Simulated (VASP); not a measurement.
# SiGe (Pm-3m) in VASP: a series of runs

SiGe is run at these levels: PBEsol, PBE; tasks: single point.

Program: VASP 6.6.1. These are calculated values, not measurements. Logs are shortened: lines on timing, memory, paths and dates and some standing lists are left out, and cuts for length are marked.

**1. The cell of the first run**

Symmetry: Pm-3m, No. 221, cubic system. Conventional cell: a = 3.210 Å, b = 3.210 Å, c = 3.210 Å, α = 90.00°, β = 90.00°, γ = 90.00°. Ge (site symmetry m-3m) has 8 Si at 2.78 Å and 6 Ge at 3.21 Å within 3.7 Å. Within 3.7 Å of Si (site symmetry m-3m) lie 8 Ge at 2.78 Å and 6 Si at 3.21 Å.

**2. Single point, PBEsol**

The input, INCAR:

```
PREC = Accurate
ENCUT = 500
EDIFF = 1E-6
ISMEAR = -1
SIGMA = 0.02
LREAL = False
LASPH = True
NELM = 120
ALGO = Normal
ISIF = 2
LWAVE = False
LCHARG = False
GGA = PS
NBANDS = 16
GGA_COMPAT = False
```

The input, KPOINTS:

```
Automatic mesh
0
Gamma
  8 8 8
```

The input, POSCAR:

```
SiGe
1.0
    3.2101506320      0.0000000000      0.0000000000
    0.0000000000      3.2101506320      0.0000000000
    0.0000000000      0.0000000000      3.2101506320
Ge Si
1 1
Direct
    0.0000000000      0.0000000000      0.0000000000
    0.5000000000      0.5000000000      0.5000000000
```

Potentials or basis: VASP PAW PBE potentials, release 64 (Ge_d, Si).

On the command line:

```
cat potpaw_PBE.64/Ge_d/POTCAR potpaw_PBE.64/Si/POTCAR > POTCAR
mpirun -np 1 vasp_std > vasp.out
```

OUTCAR:

```text
PREC = Accurate
   ENCUT = 500
   EDIFF = 1E-6
   ISMEAR = -1
   LREAL = False
   LASPH = True
   NELM = 120
   ISIF = 2
   GGA = PS

 ion  position               nearest neighbor table
   1  0.000  0.000  0.000-   2 2.78   2 2.78   2 2.78   2 2.78   2 2.78   2 2.78   2 2.78   2 2.78

   2  0.500  0.500  0.500-   1 2.78   1 2.78   1 2.78   1 2.78   1 2.78   1 2.78   1 2.78   1 2.78

  LATTYP: Found a simple cubic cell.
 ALAT       =     3.2101506320

  Lattice vectors:

 A1 = (   3.2101506320,   0.0000000000,   0.0000000000)
 A2 = (   0.0000000000,   3.2101506320,   0.0000000000)
 A3 = (   0.0000000000,   0.0000000000,   3.2101506320)

Analysis of symmetry for initial positions (statically):
=====================================================================
 Subroutine PRICEL returns:
 Original cell was already a primitive cell.

 Routine SETGRP: Setting up the symmetry group for a
 simple cubic supercell.

 Subroutine GETGRP returns: Found 48 space group operations
 (whereof 48 operations were pure point group operations)
 out of a pool of 48 trial point group operations.

The static configuration has the point symmetry O_h .

Analysis of symmetry for dynamics (positions and initial velocities):
=====================================================================
 Subroutine PRICEL returns:
 Original cell was already a primitive cell.

 Routine SETGRP: Setting up the symmetry group for a
 simple cubic supercell.

 Subroutine GETGRP returns: Found 48 space group operations
 (whereof 48 operations were pure point group operations)
 out of a pool of 48 trial point group operations.

The dynamic configuration has the point symmetry O_h .

 Subroutine INISYM returns: Found 48 space group operations
 (whereof 48 operations are pure point group operations),
 and found     1 'primitive' translations

----------------------------------------------------------------------------------------

                                     Primitive cell

  volume of cell :      33.0808

  direct lattice vectors                    reciprocal lattice vectors
     3.210150632  0.000000000  0.000000000     0.311511862  0.000000000  0.000000000
     0.000000000  3.210150632  0.000000000     0.000000000  0.311511862  0.000000000
     0.000000000  0.000000000  3.210150632     0.000000000  0.000000000  0.311511862

  length of vectors
     3.210150632  3.210150632  3.210150632     0.311511862  0.311511862  0.311511862

  position of ions in fractional coordinates (direct lattice)
     0.000000000  0.000000000  0.000000000
     0.500000000  0.500000000  0.500000000

  ion indices of the primitive-cell ions
   primitive index   ion index
                 1           1
                 2           2

----------------------------------------------------------------------------------------

 KPOINTS: Automatic mesh

Automatic generation of k-mesh.
 Grid dimensions read from file:
 generate k-points for:    8    8    8

 Generating k-lattice:

  Cartesian coordinates                     Fractional coordinates (reciprocal lattice)
     0.038938983  0.000000000  0.000000000     0.125000000  0.000000000  0.000000000
     0.000000000  0.038938983  0.000000000     0.000000000  0.125000000  0.000000000
     0.000000000  0.000000000  0.038938983     0.000000000  0.000000000  0.125000000

  Length of vectors
     0.038938983  0.038938983  0.038938983

  Shift w.r.t. Gamma in fractional coordinates (k-lattice)
     0.000000000  0.000000000  0.000000000

 Subroutine IBZKPT returns following result:
 ===========================================

 Found     35 irreducible k-points:

 Following reciprocal coordinates:
            Coordinates               Weight
  0.000000  0.000000  0.000000      1.000000
  0.125000  0.000000  0.000000      6.000000
  0.250000  0.000000  0.000000      6.000000
  0.375000  0.000000  0.000000      6.000000
  0.500000  0.000000  0.000000      3.000000
  0.125000  0.125000  0.000000     12.000000
[... 16 lines left out ...]
  0.375000  0.375000  0.125000     24.000000
  0.500000  0.375000  0.125000     24.000000
 [... further k-points ...]
   k-points           NKPTS =     35   k-points in BZ     NKDIM =     35   number of bands    NBANDS=     16
   number of dos      NEDOS =    301   number of ions     NIONS =      2
   total plane-waves  NPLWV =  13824
   dimension x,y,z NGX =    24 NGY =   24 NGZ =   24
   dimension x,y,z NGXF=    48 NGYF=   48 NGZF=   48
   ions per type =               1   1
   NGX,Y,Z   is equivalent  to a cutoff of  12.43, 12.43, 12.43 a.u.
   NGXF,Y,Z  is equivalent  to a cutoff of  24.86, 24.86, 24.86 a.u.
 SYSTEM =  unknown system
   PREC   = accura    normal or accurate (medium, high low for compatibility)
   ISTART =      0    job   : 0-new  1-cont  2-samecut
   ICHARG =      2    charge: 1-file 2-atom 10-const
   ISPIN  =      1    spin polarized calculation?
   LNONCOLLINEAR =      F non collinear calculations
   LSORBIT =      F    spin-orbit coupling
   LASPH  =      T    aspherical Exc in radial PAW
   ENCUT  =  500.0 eV  36.75 Ry    6.06 a.u.   5.85  5.85  5.85*2*pi/ulx,y,z
   NELM   =    120;   NELMIN=  2; NELMDL= -5     # of ELM steps
   EDIFF  = 0.1E-05   stopping-criterion for ELM
   LREAL  =      F    real-space projection
   EDIFFG = 0.1E-04   stopping-criterion for IOM
   NSW    =      0    number of steps for IOM
   IBRION =     -1    ionic relax: 0-MD 1-quasi-New 2-CG
   NFREE  =      0    steps in history (QN), initial steepest desc. (CG)
   ISIF   =      2    stress and relaxation
   ISYM   =      2    0-nonsym 1-usesym 2-fastsym
   POTIM  = 0.5000    time-step for ionic-motion
   TEBEG  =    0.0;   TEEND  =   0.0 temperature during run
   PSTRESS=    0.0 pullay stress
   NELECT =      18.0000    total number of electrons
   NUPDOWN=      -1.0000    fix difference up-down
   EMIN   =  10.00;   EMAX   =-10.00  energy-range for DOS
   EFERMI =   0.00;   METHOD = LEGACY
   ISMEAR =    -1;   SIGMA  =   0.02  broadening in eV -4-tet -1-fermi 0-gaus
   EFERMI_NEDOS =   21; number of points for ismear=-14 and -15
   IALGO  =     38    algorithm
   IMIX   =      4    mixing-type and parameters
     AMIX     =   0.40;   BMIX     =  1.00
     AMIX_MAG =   1.60;   BMIX_MAG =  1.00
  volume/ion in A,a.u.               =      16.54       111.62
  Fermi-wavevector in a.u.,A,eV,Ry     =   1.336514  2.525646 24.303683  1.786270
  Thomas-Fermi vector in A             =   2.465135
   LORBIT       =      0    0 simple, 1 ext, 2 COOP (PROOUT), +10 PAW based schemes
   GGA     = PS    functional components
   LHFCALC =     F    Hartree Fock is set to
   AEXX    =    0.0000 exact exchange contribution
   IVDW    =     0    specifies the selected vdW correction
   LEPSILON=     F    determine dielectric tensor
   LRPA    =     F    only Hartree local field effects (RPA)
 non-spin polarized calculation
  energy-cutoff  :      500.00
  volume of cell :       33.08
 maximum number of plane-waves:       860
 NGX is ok and might be reduce to    24
   NGX = 11   NGY = 11   NGZ = 11

 number of electron      17.9999973 magnetization

 Free energy of the ion-electron system (eV)
  ---------------------------------------------------
  ext. energy  EPLUGINS =         0.00000000
  ---------------------------------------------------
  free energy    TOTEN  =        -9.79558054 eV

  energy without entropy =       -9.79333968  energy(sigma->0) =       -9.79446011

 E-fermi :   8.2080     XC(G=0): -11.4208

 val. band max:        8.1432053661   @ k =   0.3750   0.2500   0.1250
 cond. band min:       8.2292409374   @ k =   0.5000   0.3750   0.2500
 fundamental gap:      0.0860355712
 Fermi energy:         8.2079517485

 k-point     1 :       0.0000    0.0000    0.0000
  band No.  band energies     occupation
      1     -16.3826      2.00000
      2     -16.3826      2.00000
      3     -16.3352      2.00000
      4     -16.3352      2.00000
      5     -16.3352      2.00000
      6      -5.5308      2.00000
[... 8 lines left out ...]
     15      18.4772      0.00000
     16      21.7167      0.00000

 k-point     2 :       0.1250    0.0000    0.0000
  band No.  band energies     occupation
      1     -16.3821      2.00000
      2     -16.3754      2.00000
      3     -16.3377      2.00000
      4     -16.3377      2.00000
      5     -16.3349      2.00000
      6      -5.3071      2.00000
[... 8 lines left out ...]
     15      17.5415      0.00000
     16      21.8836      0.00000

 k-point     3 :       0.2500    0.0000    0.0000
  band No.  band energies     occupation
      1     -16.3810      2.00000
      2     -16.3582      2.00000
      3     -16.3438      2.00000
      4     -16.3438      2.00000
      5     -16.3343      2.00000
      6      -4.6372      2.00000
[... 8 lines left out ...]
     15      17.1375      0.00000
     16      19.6715      0.00000

 k-point     4 :       0.3750    0.0000    0.0000
  band No.  band energies     occupation
      1     -16.3798      2.00000
      2     -16.3499      2.00000
      3     -16.3499      2.00000
      4     -16.3411      2.00000
      5     -16.3337      2.00000
      6      -3.5292      2.00000
[... 8 lines left out ...]
     15      17.3878      0.00000
     16      21.1696      0.00000
[... 324 lines left out ...]
 k-point    22 :       0.5000    0.2500    0.1250
  band No.  band energies     occupation
      1     -16.3648      2.00000
      2     -16.3573      2.00000
      3     -16.3547      2.00000
      4     -16.3446      2.00000
      5     -16.3215      2.00000
      6      -1.1813      2.00000
[... 8 lines left out ...]
     15      18.4760      0.00000
     16      20.0071      0.00000

 k-point    23 :       0.3750    0.3750    0.1250
  band No.  band energies     occupation
      1     -16.3703      2.00000
      2     -16.3519      2.00000
      3     -16.3511      2.00000
      4     -16.3510      2.00000
      5     -16.3161      2.00000
      6      -1.3366      2.00000
[... 8 lines left out ...]
     15      19.8331      0.00000
     16      20.0442      0.00000

 k-point    24 :       0.5000    0.3750    0.1250
  band No.  band energies     occupation
      1     -16.3738      2.00000
      2     -16.3537      2.00000
      3     -16.3508      2.00000
      4     -16.3500      2.00000
      5     -16.3101      2.00000
      6      -0.1599      2.00000
[... 8 lines left out ...]
     15      18.7007      0.00000
     16      20.7400      0.00000

 [... further k-points ...]

------------------------ aborting loop because EDIFF is reached ----------------------------------------

  FORCE on cell =-STRESS in cart. coord.  units (eV):
  Direction    XX          YY          ZZ          XY          YZ          ZX
  --------------------------------------------------------------------------------------
  -------------------------------------------------------------------------------------
  Total       -0.2979178     -0.2979178     -0.2979178      0.0000000     -0.0000000      0.0000000
  in kB      -14.4288200    -14.4288200    -14.4288200      0.0000000     -0.0000000      0.0000000
  external PRESSURE =     -14.4288200 kB  Pullay stress =       0.0000000 kB

 VOLUME and BASIS-vectors are now :
 -----------------------------------------------------------------------------
  energy-cutoff  :      500.00
  volume of cell :       33.08
      direct lattice vectors                 reciprocal lattice vectors
     3.210150632  0.000000000  0.000000000     0.311511862  0.000000000  0.000000000
     0.000000000  3.210150632  0.000000000     0.000000000  0.311511862  0.000000000
     0.000000000  0.000000000  3.210150632     0.000000000  0.000000000  0.311511862

 POSITION                                       TOTAL-FORCE (eV/Angst)
 -----------------------------------------------------------------------------------
      0.00000      0.00000      0.00000         0.000000      0.000000      0.000000
      1.60508      1.60508      1.60508         0.000000      0.000000      0.000000
 -----------------------------------------------------------------------------------
    total drift:                                0.000000      0.000000      0.000000

  FREE ENERGIE OF THE ION-ELECTRON SYSTEM (eV)
  ---------------------------------------------------
  free  energy   TOTEN  =        -9.7955805398 eV

  energy  without entropy=       -9.7933396837  energy(sigma->0) =       -9.79446011
```

It took 5.5 s on 1 thread of Intel Xeon 8481C, shared host; peak memory 0.14 GiB.

What came out:

```yaml
Free_energy: -9.7956 eV
Pressure: -1.4 GPa
Band_gap_on_the_k_mesh: zero (bands 9 and 10 overlap by 5.34 eV)
```

Caveat: the structure was generated, so it needn't be the stable form of SiGe; the PAW data sets were made with another functional, which shifts forces and pressure a little.

**3. Single point, PBE**

The input, INCAR:

```
SYSTEM = SiGe
PREC = Accurate ; ENCUT = 500
EDIFF = 1E-6 ; ISMEAR = -1
SIGMA = 0.02 ; LREAL = .False.
LASPH = .True. ; NELM = 120
ALGO = Normal ; ISIF = 2
LWAVE = .False. ; LCHARG = .False.
GGA = PE ; NBANDS = 16
GGA_COMPAT = .False.
```

The input, KPOINTS:

```
Automatic mesh
0
Gamma
  6 6 6
  0 0 0
```

POSCAR is that of step 2.

Potentials or basis: VASP PAW PBE potentials, release 64 (Ge_d, Si).

On the command line:

```
cat potpaw_PBE.64/Ge_d/POTCAR potpaw_PBE.64/Si/POTCAR > POTCAR
mpirun -np 1 vasp_std > vasp.out
```

Wall time 6 s (1 thread of Intel Xeon (Emerald Rapids), shared host); peak memory 0.14 GiB.

Results (log left out):

```
Free energy            : -8.9327 eV
Pressure               : 4.3 GPa
Band gap on the k mesh : zero (bands 9 and 10 overlap by 5.33 eV)
```

Levels at points of the mesh, in eV from the Fermi level:
| k point | band 7 | band 8 | band 9 | band 10 | band 11 | band 12 |
| --- | --- | --- | --- | --- | --- | --- |
| (0.00, 0.00, 0.00) | -0.62 | -0.31 | -0.31 | -0.31 | 3.61 | 3.61 |
| (0.50, 0.00, 0.00) | -9.66 | 3.05 | 3.05 | 3.19 | 3.19 | 3.60 |
| (0.50, 0.50, 0.00) | -6.39 | -5.74 | -5.74 | 4.80 | 5.41 | 7.59 |
| (0.50, 0.50, 0.50) | -3.94 | -2.28 | -2.28 | -2.28 | -1.98 | -1.98 |

Caveat: the cell stands under pressure; the structure was generated, so it needn't be the stable form of SiGe.

The gap in the log of VASP goes by the Fermi energy; the results here count the filled bands.